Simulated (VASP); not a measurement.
# AlFe (P4/mmm) in VASP: notebook

The runs below take AlFe through single point, with PBE.

All numbers are computed with VASP 6.6.1; they aren't measurements. Logs are shortened: lines on timing, memory, paths and dates and some standing lists are left out, and cuts for length are marked.

### 1 The cell of the first run

The structure is tetragonal, space group P4/mmm (No. 123). The conventional cell has a = 2.846 Å, b = 2.846 Å, c = 2.908 Å, α = 90.00°, β = 90.00°, γ = 90.00°. Al (site symmetry 4/mmm) has 8 Fe at 2.48 Å and 6 Al at 2.85 to 2.91 Å within 3.3 Å. Within 3.3 Å of Fe (site symmetry 4/mmm) lie 8 Al at 2.48 Å and 6 Fe at 2.85 to 2.91 Å.

### 2 Single point, PBE, collinear spin, ferromagnetic start (biaxial strain in the a-b plane: -1.0 %, then relaxed in part)

Input file INCAR:

```
ALGO     = Normal         # electronic algorithm
EDIFF    = 1E-6           # SCF threshold, eV
ENCUT    = 520            # plane-wave cutoff, eV
GGA      = PE             # functional
ISIF     = 2              # what is computed and relaxed
ISMEAR   = 0              # smearing method
ISPIN    = 2              # spin polarisation
LASPH    = True           # aspherical terms in the spheres
LCHARG   = True           # write CHGCAR
LELF     = True           # ELF
LMAXMIX  = 4              # l up to which the mixer works
LORBIT   = 11             # projections on sites
LREAL    = False          # projectors in reciprocal space
LVHAR    = True         
LWAVE    = False          # write WAVECAR
MAGMOM   = 0 0.77         # initial moments
NBANDS   = 16             # bands
NELM     = 150            # most SCF steps
PREC     = Accurate       # precision mode
SIGMA    = 0.1            # smearing width, eV
```

Input file KPOINTS:

```
k-points
0
Gamma
  18 18 18
```

Input file POSCAR:

```
AlFe
1.0
    2.8455875548      0.0000000000      0.0000000000
    0.0000000000      2.8455875548      0.0000000000
    0.0000000000      0.0000000000      2.9075692053
Al Fe
1 1
Direct
    0.0000000000      0.0000000000      0.0000000000
    0.5000000000      0.5000000000      0.5000000000
```

Potentials or basis: VASP PAW PBE potentials, release 64 (Al, Fe).

The run is started by

```bash
$ cat potpaw_PBE.64/Al/POTCAR potpaw_PBE.64/Fe/POTCAR > POTCAR
$ mpirun -np 1 vasp_std > vasp.out
```

OUTCAR:

```text
EDIFF = 1E-6
   ENCUT = 520
   GGA = PE
   ISIF = 2
   ISMEAR = 0
   ISPIN = 2
   LASPH = True
   LORBIT = 11
   LREAL = False
   NELM = 150
   PREC = Accurate

 ion  position               nearest neighbor table
   1  0.000  0.000  0.000-   2 2.48   2 2.48   2 2.48   2 2.48   2 2.48   2 2.48   2 2.48   2 2.48

   2  0.500  0.500  0.500-   1 2.48   1 2.48   1 2.48   1 2.48   1 2.48   1 2.48   1 2.48   1 2.48

  LATTYP: Found a simple tetragonal cell.
 ALAT       =     2.8455875548
 C/A-ratio  =     1.0217816705

  Lattice vectors:

 A1 = (   2.8455875548,   0.0000000000,   0.0000000000)
 A2 = (   0.0000000000,   2.8455875548,   0.0000000000)
 A3 = (   0.0000000000,   0.0000000000,   2.9075692053)

Analysis of symmetry for initial positions (statically):
=====================================================================
 Subroutine PRICEL returns:
 Original cell was already a primitive cell.

 Routine SETGRP: Setting up the symmetry group for a
 simple tetragonal supercell.

 Subroutine GETGRP returns: Found 16 space group operations
 (whereof 16 operations were pure point group operations)
 out of a pool of 16 trial point group operations.

The static configuration has the point symmetry D_4h.

Analysis of symmetry for dynamics (positions and initial velocities):
=====================================================================
 Subroutine PRICEL returns:
 Original cell was already a primitive cell.

 Routine SETGRP: Setting up the symmetry group for a
 simple tetragonal supercell.

 Subroutine GETGRP returns: Found 16 space group operations
 (whereof 16 operations were pure point group operations)
 out of a pool of 16 trial point group operations.

The dynamic configuration has the point symmetry D_4h.

Analysis of structural, dynamic, and magnetic symmetry:
=====================================================================
 Subroutine PRICEL returns:
 Original cell was already a primitive cell.

 Routine SETGRP: Setting up the symmetry group for a
 simple tetragonal supercell.

 Subroutine GETGRP returns: Found 16 space group operations
 (whereof 16 operations were pure point group operations)
 out of a pool of 16 trial point group operations.

The overall configuration has the point symmetry D_4h.

 Subroutine INISYM returns: Found 16 space group operations
 (whereof 16 operations are pure point group operations),
 and found     1 'primitive' translations

----------------------------------------------------------------------------------------

                                     Primitive cell

  volume of cell :      23.5437

  direct lattice vectors                    reciprocal lattice vectors
     2.845587555  0.000000000  0.000000000     0.351421273  0.000000000  0.000000000
     0.000000000  2.845587555  0.000000000     0.000000000  0.351421273  0.000000000
     0.000000000  0.000000000  2.907569205     0.000000000  0.000000000  0.343929905

  length of vectors
     2.845587555  2.845587555  2.907569205     0.351421273  0.351421273  0.343929905

  position of ions in fractional coordinates (direct lattice)
     0.000000000  0.000000000  0.000000000
     0.500000000  0.500000000  0.500000000

  ion indices of the primitive-cell ions
   primitive index   ion index
                 1           1
                 2           2

----------------------------------------------------------------------------------------

 KPOINTS: k-points

Automatic generation of k-mesh.
 Grid dimensions read from file:
 generate k-points for:   18   18   18

 Generating k-lattice:

  Cartesian coordinates                     Fractional coordinates (reciprocal lattice)
     0.019523404  0.000000000  0.000000000     0.055555556  0.000000000  0.000000000
     0.000000000  0.019523404  0.000000000     0.000000000  0.055555556  0.000000000
     0.000000000  0.000000000  0.019107217     0.000000000  0.000000000  0.055555556

  Length of vectors
     0.019523404  0.019523404  0.019107217

  Shift w.r.t. Gamma in fractional coordinates (k-lattice)
     0.000000000  0.000000000  0.000000000

 Subroutine IBZKPT returns following result:
 ===========================================

 Found    550 irreducible k-points:

 Following reciprocal coordinates:
            Coordinates               Weight
  0.000000  0.000000  0.000000      1.000000
  0.055556  0.000000  0.000000      4.000000
  0.111111  0.000000  0.000000      4.000000
  0.166667  0.000000  0.000000      4.000000
  0.222222  0.000000  0.000000      4.000000
  0.277778  0.000000  0.000000      4.000000
[... 16 lines left out ...]
  0.277778  0.111111  0.000000      8.000000
  0.333333  0.111111  0.000000      8.000000
 [... further k-points ...]
   k-points           NKPTS =    550   k-points in BZ     NKDIM =    550   number of bands    NBANDS=     16
   number of dos      NEDOS =    301   number of ions     NIONS =      2
   total plane-waves  NPLWV =  13824
   dimension x,y,z NGX =    24 NGY =   24 NGZ =   24
   dimension x,y,z NGXF=    48 NGYF=   48 NGZF=   48
   ions per type =               1   1
   NGX,Y,Z   is equivalent  to a cutoff of  14.02, 14.02, 13.72 a.u.
   NGXF,Y,Z  is equivalent  to a cutoff of  28.04, 28.04, 27.44 a.u.
 SYSTEM =  unknown system
   PREC   = accura    normal or accurate (medium, high low for compatibility)
   ISTART =      0    job   : 0-new  1-cont  2-samecut
   ICHARG =      2    charge: 1-file 2-atom 10-const
   ISPIN  =      2    spin polarized calculation?
   LNONCOLLINEAR =      F non collinear calculations
   LSORBIT =      F    spin-orbit coupling
   LASPH  =      T    aspherical Exc in radial PAW
   ENCUT  =  520.0 eV  38.22 Ry    6.18 a.u.   5.29  5.29  5.41*2*pi/ulx,y,z
   NELM   =    150;   NELMIN=  2; NELMDL= -5     # of ELM steps
   EDIFF  = 0.1E-05   stopping-criterion for ELM
   LREAL  =      F    real-space projection
   EDIFFG = 0.1E-04   stopping-criterion for IOM
   NSW    =      0    number of steps for IOM
   IBRION =     -1    ionic relax: 0-MD 1-quasi-New 2-CG
   NFREE  =      0    steps in history (QN), initial steepest desc. (CG)
   ISIF   =      2    stress and relaxation
   ISYM   =      2    0-nonsym 1-usesym 2-fastsym
   POTIM  = 0.5000    time-step for ionic-motion
   TEBEG  =    0.0;   TEEND  =   0.0 temperature during run
   PSTRESS=    0.0 pullay stress
   NELECT =      11.0000    total number of electrons
   NUPDOWN=      -1.0000    fix difference up-down
   EMIN   =  10.00;   EMAX   =-10.00  energy-range for DOS
   EFERMI =   0.00;   METHOD = LEGACY
   ISMEAR =     0;   SIGMA  =   0.10  broadening in eV -4-tet -1-fermi 0-gaus
   EFERMI_NEDOS =   21; number of points for ismear=-14 and -15
   IALGO  =     38    algorithm
   IMIX   =      4    mixing-type and parameters
     AMIX     =   0.40;   BMIX     =  1.00
     AMIX_MAG =   1.60;   BMIX_MAG =  1.00
  volume/ion in A,a.u.               =      11.77        79.44
  Fermi-wavevector in a.u.,A,eV,Ry     =   1.270324  2.400564 21.956025  1.613722
  Thomas-Fermi vector in A             =   2.403317
   LORBIT       =     11    0 simple, 1 ext, 2 COOP (PROOUT), +10 PAW based schemes
   GGA     = PE    functional components
   LHFCALC =     F    Hartree Fock is set to
   AEXX    =    0.0000 exact exchange contribution
   IVDW    =     0    specifies the selected vdW correction
   LEPSILON=     F    determine dielectric tensor
   LRPA    =     F    only Hartree local field effects (RPA)
 spin polarized calculation
 Gauss-broadening in eV      SIGMA  =   0.10
  energy-cutoff  :      520.00
  volume of cell :       23.54
 maximum number of plane-waves:       651
 NGX is ok and might be reduce to    24

 number of electron      10.9999999 magnetization       0.7003273

 Free energy of the ion-electron system (eV)
  ---------------------------------------------------
  ext. energy  EPLUGINS =         0.00000000
  ---------------------------------------------------
  free energy    TOTEN  =       -12.65160639 eV

  energy without entropy =      -12.64135623  energy(sigma->0) =      -12.64648131

 E-fermi :   8.1171     XC(G=0): -12.1870

 val. band max:        8.1168459872   @ k =   0.4444   0.1111   0.4444
 cond. band min:       8.1176156561   @ k =   0.1667   0.0000   0.0556
 fundamental gap:      0.0007696690
 Fermi energy:         8.1170919541

 spin component 1

 k-point     1 :       0.0000    0.0000    0.0000
  band No.  band energies     occupation
      1      -2.3524      1.00000
      2       5.5450      1.00000
      3       5.5888      1.00000
      4       7.7190      1.00000
      5       7.7190      1.00000
      6       7.7457      1.00000
[... 8 lines left out ...]
     15      30.3223      0.00000
     16      31.5494      0.00000

 k-point     2 :       0.0556    0.0000    0.0000
  band No.  band energies     occupation
      1      -2.2932      1.00000
      2       5.5566      1.00000
      3       5.5932      1.00000
      4       7.6797      1.00000
      5       7.7110      1.00000
      6       7.7228      1.00000
[... 8 lines left out ...]
     15      29.8527      0.00000
     16      31.1514      0.00000

 k-point     3 :       0.1111    0.0000    0.0000
  band No.  band energies     occupation
      1      -2.1164      1.00000
      2       5.5561      1.00000
      3       5.6301      1.00000
      4       7.5705      1.00000
      5       7.6140      1.00000
      6       7.7340      1.00000
[... 8 lines left out ...]
     15      29.8296      0.00000
     16      29.8415      0.00000
[... 362 lines left out ...]
 k-point    23 :       0.2778    0.1111    0.0000
  band No.  band energies     occupation
      1      -0.6883      1.00000
      2       5.0934      1.00000
      3       5.9351      1.00000
      4       7.0156      1.00000
      5       7.0801      1.00000
      6       7.6679      1.00000
[... 8 lines left out ...]
     15      28.2942      0.00000
     16      28.9760      0.00000

 k-point    24 :       0.3333    0.1111    0.0000
  band No.  band energies     occupation
      1      -0.0857      1.00000
      2       4.5555      1.00000
      3       6.0556      1.00000
      4       6.9055      1.00000
      5       6.9283      1.00000
      6       7.6916      1.00000
[... 8 lines left out ...]
     15      28.4535      0.00000
     16      29.1332      0.00000

 [... further k-points ...]

 spin component 2

 k-point     1 :       0.0000    0.0000    0.0000
  band No.  band energies     occupation
      1      -2.3446      1.00000
      2       5.9267      1.00000
      3       5.9534      1.00000
      4       8.5173      0.00000
      5       8.5173      0.00000
      6       8.6395      0.00000
[... 8 lines left out ...]
     15      30.3676      0.00000
     16      31.5235      0.00000

 k-point     2 :       0.0556    0.0000    0.0000
  band No.  band energies     occupation
      1      -2.2855      1.00000
      2       5.9338      1.00000
      3       5.9593      1.00000
      4       8.4716      0.00000
      5       8.5215      0.00000
      6       8.5991      0.00000
[... 8 lines left out ...]
     15      29.8949      0.00000
     16      31.1603      0.00000

 k-point     3 :       0.1111    0.0000    0.0000
  band No.  band energies     occupation
      1      -2.1088      1.00000
      2       5.9074      1.00000
      3       6.0110      1.00000
      4       8.3458      0.00061
      5       8.4870      0.00000
      6       8.5339      0.00000
[... 8 lines left out ...]
     15      29.8587      0.00000
     16      29.8778      0.00000
[... 362 lines left out ...]
 k-point    23 :       0.2778    0.1111    0.0000
  band No.  band energies     occupation
      1      -0.6803      1.00000
      2       5.3035      1.00000
      3       6.3397      1.00000
      4       7.7748      1.00000
      5       7.7980      1.00000
      6       8.4587      0.00000
[... 8 lines left out ...]
     15      28.3154      0.00000
     16      29.0213      0.00000

 k-point    24 :       0.3333    0.1111    0.0000
  band No.  band energies     occupation
      1      -0.0766      1.00000
      2       4.6979      1.00000
      3       6.4758      1.00000
      4       7.6329      1.00000
      5       7.6461      1.00000
      6       8.4851      0.00000
[... 8 lines left out ...]
     15      28.4637      0.00000
     16      29.1839      0.00000

 [... further k-points ...]
[... 5 lines left out ...]
  --------------------------------------------------------------------------------------
  -------------------------------------------------------------------------------------
  Total        0.3656162      0.3656162     -0.0091746      0.0000000      0.0000000      0.0000000
  in kB       24.8806685     24.8806685     -0.6243441      0.0000000      0.0000000      0.0000000
  external PRESSURE =      16.3789976 kB  Pullay stress =       0.0000000 kB

 VOLUME and BASIS-vectors are now :
 -----------------------------------------------------------------------------
  energy-cutoff  :      520.00
  volume of cell :       23.54
      direct lattice vectors                 reciprocal lattice vectors
     2.845587555  0.000000000  0.000000000     0.351421273  0.000000000  0.000000000
     0.000000000  2.845587555  0.000000000     0.000000000  0.351421273  0.000000000
     0.000000000  0.000000000  2.907569205     0.000000000  0.000000000  0.343929905

 POSITION                                       TOTAL-FORCE (eV/Angst)
 -----------------------------------------------------------------------------------
      0.00000      0.00000      0.00000         0.000000      0.000000      0.000000
      1.42279      1.42279      1.45378         0.000000      0.000000      0.000000
 -----------------------------------------------------------------------------------
    total drift:                                0.000000     -0.000000     -0.000000

  FREE ENERGIE OF THE ION-ELECTRON SYSTEM (eV)
  ---------------------------------------------------
  free  energy   TOTEN  =       -12.6516063903 eV

  energy  without entropy=      -12.6413562286  energy(sigma->0) =      -12.64648131

 total charge

# of ion       s       p       d       tot
------------------------------------------
    1        0.401   0.440   0.000   0.842
    2        0.434   0.509   6.491   7.434
--------------------------------------------------
tot          0.835   0.950   6.491   8.276

 magnetization (x)

# of ion       s       p       d       tot
------------------------------------------
    1       -0.008  -0.016   0.000  -0.024
    2        0.000   0.008   0.732   0.740
--------------------------------------------------
tot         -0.008  -0.008   0.732   0.716
```

It took 1.9 min on 1 thread of Intel Xeon 6975P-C (Granite Rapids), shared host; peak memory 0.41 GiB.

Results:

| Quantity | Value |
| --- | --- |
| Free energy | -12.6516 eV |
| Pressure | 1.6 GPa |
| Net moment | 0.70 μB per cell |
| Site moments | Al -0.02; Fe +0.74 μB |
| Valence electrons inside the program's atomic spheres | Al 0.84; Fe 7.43 |

Caveat: the cell differs from its parent crystal (biaxial strain in the a-b plane: -1.0 %, then relaxed in part).

### 3 Single point, PBE, collinear spin, ferromagnetic start (biaxial strain in the a-b plane: +1.0 %, then relaxed in part)

Input file INCAR:

```
SYSTEM = AlFe
PREC = Accurate
ENCUT = 520
EDIFF = 1E-7
ISMEAR = 0
SIGMA = 0.1
LREAL = .FALSE.
LASPH = .TRUE.
NELM = 150
ALGO = Normal
ISIF = 2
LWAVE = .FALSE.
LCHARG = .FALSE.
ISPIN = 2
MAGMOM = 0 0.77
LORBIT = 11
LMAXMIX = 4
GGA = PE
NBANDS = 16
```

Input file KPOINTS:

```
regular mesh
0
G
  18 18 18
  0 0 0
```

Input file POSCAR:

```
AlFe
1.0
    2.9030741721      0.0000000000      0.0000000000
    0.0000000000      2.9030741721      0.0000000000
    0.0000000000      0.0000000000      2.8440700697
Al Fe
1 1
Direct
    0.0000000000      0.0000000000      0.0000000000
    0.5000000000      0.5000000000      0.5000000000
```

Potentials or basis: VASP PAW PBE potentials, release 64 (Al, Fe).

The run is started by

```bash
$ cat potpaw_PBE.64/Al/POTCAR potpaw_PBE.64/Fe/POTCAR > POTCAR
$ mpirun -np 1 vasp_std > vasp.out
```

Run time: 2.1 min. Hardware: 1 thread of Intel Xeon 6975P-C (Granite Rapids), shared host; peak memory 0.41 GiB.

It converged, with:

```
Free energy                                           : -12.6519 eV
Pressure                                              : -1.5 GPa
Net moment                                            : 0.71 μB per cell
Site moments                                          : Al -0.03; Fe +0.75 μB
Valence electrons inside the program's atomic spheres : Al 0.83; Fe 7.40
```

Stress tensor (GPa, compression positive):
```
-2.28  0.00  0.00
 0.00 -2.28  0.00
 0.00  0.00 -0.01
```

Levels at points of the mesh, in eV from the Fermi level:
Spin up:
```csv
k point,band 2,band 3,band 4,band 5,band 6,band 7,band 8,band 9,band 10,band 11
"(0.00, 0.00, 0.00)",-2.52,-2.49,-0.43,-0.40,-0.40,6.04,6.04,6.77,9.18,9.30
"(0.50, 0.00, 0.00)",-6.03,-1.90,-1.36,-1.26,-0.29,0.78,8.68,10.73,11.41,11.58
"(0.50, 0.50, 0.00)",-2.56,-2.21,-2.21,-1.05,-1.05,0.35,3.04,3.85,13.06,16.33
"(0.00, 0.00, 0.50)",-5.96,-1.87,-1.40,-1.40,-0.29,0.98,8.69,10.80,10.80,11.77
"(0.50, 0.00, 0.50)",-2.52,-2.13,-2.02,-1.18,-1.11,0.42,3.24,3.99,12.55,15.77
"(0.50, 0.50, 0.50)",-3.62,-3.58,0.40,0.49,2.92,2.92,2.98,4.17,5.70,5.90
```
Spin down:
```csv
k point,band 1,band 2,band 3,band 4,band 5,band 6,band 7,band 8,band 9,band 10
"(0.00, 0.00, 0.00)",-10.37,-2.13,-2.11,0.35,0.47,0.47,6.07,6.07,6.81,9.26
"(0.50, 0.00, 0.00)",-6.33,-5.95,-1.46,-0.69,-0.49,0.60,1.31,8.56,10.82,11.50
"(0.50, 0.50, 0.00)",-4.77,-2.25,-2.22,-2.22,-0.25,-0.25,0.94,3.39,4.37,13.00
"(0.00, 0.00, 0.50)",-6.09,-5.88,-1.40,-0.65,-0.65,0.50,1.49,8.57,10.87,10.87
"(0.50, 0.00, 0.50)",-4.62,-2.19,-2.15,-2.02,-0.39,-0.38,0.98,3.60,4.55,12.48
"(0.50, 0.50, 0.50)",-3.21,-3.19,-3.19,0.99,1.04,2.98,2.98,3.06,4.10,6.08
```

Caveat: the cell differs from its parent crystal (biaxial strain in the a-b plane: +1.0 %, then relaxed in part).
